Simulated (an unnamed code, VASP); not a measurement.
One calculation of NiSO, two programs

File INCAR:

```
ALGO     = Normal         # electronic algorithm
DIPOL    = 0.5 0.5 0.309
EDIFF    = 1E-6           # SCF threshold, eV
ENCUT    = 520            # plane-wave cutoff, eV
GGA      = PE             # functional
IDIPOL   = 3            
ISIF     = 2              # what is computed and relaxed
ISMEAR   = -1             # smearing method
LASPH    = True           # aspherical terms in the spheres
LCHARG   = False          # write CHGCAR
LDIPOL   = True         
LREAL    = False          # projectors in reciprocal space
LWAVE    = False          # write WAVECAR
NBANDS   = 18             # bands
NELM     = 60             # most SCF steps
PREC     = Accurate       # precision mode
SIGMA    = 0.02           # smearing width, eV
```

File KPOINTS:

```
k-points
0
Gamma
  12 12 1
```

The input POSCAR:

```
NiSO
1.0
    3.4827080371      0.0000000000      0.0000000000
   -1.7413540185      3.0161136341      0.0000000000
    0.0000000000      0.0000000000     29.0965856008
Ni O S
1 1 1
Direct
    0.3333333333      0.6666666667      0.3089145960
    0.6666666667      0.3333333333      0.3382110652
    0.6666666667      0.3333333333      0.2808182690
```

Input for the unnamed code:

```yaml
crystal:
  lattice:
    - [3.4827080371, 0.0, 0.0]
    - [-1.7413540185, 3.0161136341, 0.0]
    - [0.0, 0.0, 29.0965856008]
  atoms:
    - { symbol: Ni, position: [0.3333333333, 0.6666666667, 0.308914596] }
    - { symbol: O, position: [0.6666666667, 0.3333333333, 0.3382110652] }
    - { symbol: S, position: [0.6666666667, 0.3333333333, 0.280818269] }
  periodic: [true, true, false]
kpoints:
  mp_grid: { grid: [12, 12, 1] }
  band_path:
    path:
      - [0.0, 0.0, 0.0]
      - [0.5, 0.0, 0.0]
      - [0.3333333333, 0.3333333333, 0.0]
      - [0.1, 0.0, 0.0]
      - [-0.041667, 0.0, 0.0]
    npoints: 1
hamiltonian:
  xc: pbe
scf:
  occupations: { method: fermi_dirac, width: 0.02 }
  n_extra_bands: 4
output:
  forces: true
  stress: true
  eigenvalues: true
```

Change from the starting cell: hydrostatic strain +2.0%.

Alike in both runs: task single point; functional PBE; k mesh 12 × 12 × 1; occupations fermi-dirac, width 0.02 eV; no spin polarisation.

```csv
,VASP,unnamed code
version,VASP 6.6.1,unnamed code
potentials or method,"VASP PAW PBE potentials, release 64 (Ni, O, S)","plane waves, PAW"
plane-wave cutoff (eV),520,420
valence electrons in the cell,22,30
```

|  | VASP | unnamed code | unnamed code less VASP |
| --- | --- | --- | --- |
| rms of the force components (eV/Å) | 0.181 | 0.215 | +0.0345 |

Atom by atom the forces differ by 0.035 eV/Å (rms over components). VASP's potentials hold 22 valence electrons a cell and the unnamed code's 30, so a difference there can come from the potentials and not from the codes.

Cost of the runs:

- unnamed code: 11 s of wall time on 4 threads of an Intel Xeon at 2.5 GHz (Skylake/Cascade Lake), started by `dft run input.yaml --threads 4 --pin off --max-ram 5529MiB --backend cpu --events-out ev --progress --plain --runs-dir out`.

Each time is that of a single run on a shared host, so it is rough. A time includes anything else that the run computed. The unnamed code was a development build. These times show the scale of the cost.
